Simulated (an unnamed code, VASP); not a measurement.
## Ti2In in VASP and in the unnamed code

The input INCAR:

```
PREC = Accurate
ENCUT = 600
EDIFF = 1E-7
ISMEAR = 0
SIGMA = 0.1
LREAL = F
LASPH = T
NELM = 60
ALGO = Normal
ISIF = 3
LWAVE = F
LCHARG = F
GGA = PE
IBRION = 2
NSW = 90
EDIFFG = -0.04
```

KPOINTS

```
regular mesh
0
Gamma
  6 6 4
```

Contents of POSCAR:

```
Ti2In
1.0
    2.9257027200      0.0000000000      0.0000000000
    0.0000000000      2.9257027200      0.0000000000
    0.0000000000      0.0000000000      5.5897924100
Ti In
2 1
Direct
    0.5000000000      0.5000000000      0.2700000100
    0.5000000000      0.5000000000      0.7299999900
    0.0000000000      0.0000000000      0.0000000000
```

Input for the unnamed code:

```yaml
crystal:
  lattice:
    - [2.92570272, 0.0, 0.0]
    - [0.0, 2.92570272, 0.0]
    - [0.0, 0.0, 5.58979241]
  atoms:
    - { symbol: Ti, position: [0.5, 0.5, 0.27000001] }
    - { symbol: Ti, position: [0.5, 0.5, 0.72999999] }
    - { symbol: In, position: [0.0, 0.0, 0.0] }
basis:
  ecutwfc: 420
kpoints:
  mp_grid: { grid: [6, 6, 4] }
hamiltonian:
  xc: pbe
scf:
  occupations: { method: gaussian, width: 0.1 }
  lower_state_search: "off"
output:
  forces: true
  stress: true
  eigenvalues: true
relax:
  adjacent_minimum: "off"
  f_tol: 0.04
  max_steps: 70
  cell: { stress_tol: 0.4 }
```

Change from the starting cell: species swapped into the FeSi2 type (P4/mmm, No. 123).

Alike in both runs: task relaxation of cell and atoms; functional PBE; k mesh 6 × 6 × 4; occupations gaussian, width 0.1 eV; no spin polarisation.

|  | VASP | unnamed code |
| --- | --- | --- |
| version | VASP 6.6.1 | unnamed code |
| potentials or method | VASP PAW PBE potentials, release 64 (Ti_sv, In_d), cutoff 600 eV | scalar-relativistic, plane waves, PAW |
| valence electrons in the cell | 37 | 37 |

```csv
,VASP,unnamed code,unnamed code less VASP
"gap on the k mesh at the Fermi level, each at its own relaxed structure (eV)",none,none,-
relaxed volume (Å³/atom),19.74,19.71,-0.026
relaxed cell length with the largest relative difference (Å),6.999,6.990,-0.0085
```

A gap of «none» marks a metal or a gap that the smearing closes.

Noted on VASP's run: the volume moved by over 15 %.

Cost of the runs:

- unnamed code: 14 s of wall time on 1 thread of an Intel Xeon 6975P-C (Granite Rapids), started by `dft run input.yaml --threads 1 --pin off --max-ram 2560MiB --backend cpu --events-out ev --progress --plain --runs-dir out`.

Each run was timed once on a host shared with other jobs, which can slow it. The unnamed code's time covers its whole relaxation, of 11 steps. The unnamed code was a development build. These times show the scale of the cost.
